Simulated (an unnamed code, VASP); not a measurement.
**Two plane-wave programs on P4C**

```
P C
1.0
     3.43958   -5.08673    0.00000
     3.43958    5.08673    0.00000
     0.00000    0.00000    2.72280
P C
4 1
Cartesian
  5.5908 0.0000 1.3614
  1.2884 0.0000 1.3614
  3.4396 -1.0703 0.0000
  3.4396 1.0703 0.0000
  0.0000 0.0000 0.0000
```

Change from the starting cell: species swapped into the OsCl4 type (Cmmm, No. 65).

Alike in both runs: functional PBE; k mesh 8 × 8 × 12; occupations gaussian, width 0.1 eV; no spin polarisation.

The unnamed code relaxed the structure, and its values are those at the end. VASP's run is a single point on that final structure, the one shown.

|  | VASP | unnamed code |
| --- | --- | --- |
| version | VASP 6.6.1 | unnamed code |
| potentials or method | VASP PAW PBE potentials, release 64 (P, C) | scalar-relativistic, plane waves, PAW |
| plane-wave cutoff (eV) | 520 | 420 |
| valence electrons in the cell | 24 | 24 |

VASP gave:

* gap on the k mesh at the Fermi level (eV): none
* pressure (GPa): -0.3
* rms of the force components (eV/Å): 0.036

Which values does the unnamed code return?

gap on the k mesh at the Fermi level (eV): none; pressure (GPa): 0.0; rms of the force components (eV/Å): 0.002.

A gap of «none» marks a metal or a gap that the smearing closes.

Cost of the runs:

|  | unnamed code | VASP |
| --- | --- | --- |
| wall time | 6.3 min | not given |
| run on | 1 thread | 1 core |
| processor | Intel Xeon at 2.7 GHz | AMD EPYC 9R45 (Zen 5) |
| launch command | `dft run input.yaml --threads 1 --pin off --max-ram 2560MiB --backend cpu --events-out ev --progress --plain --runs-dir out` | `mpirun -np 1 vasp_std > vasp.out` |

Each run was timed once on a shared host, so it is rough. The unnamed code's time covers its whole relaxation, of 25 steps. The unnamed code was a development build. These times show the scale of the cost.
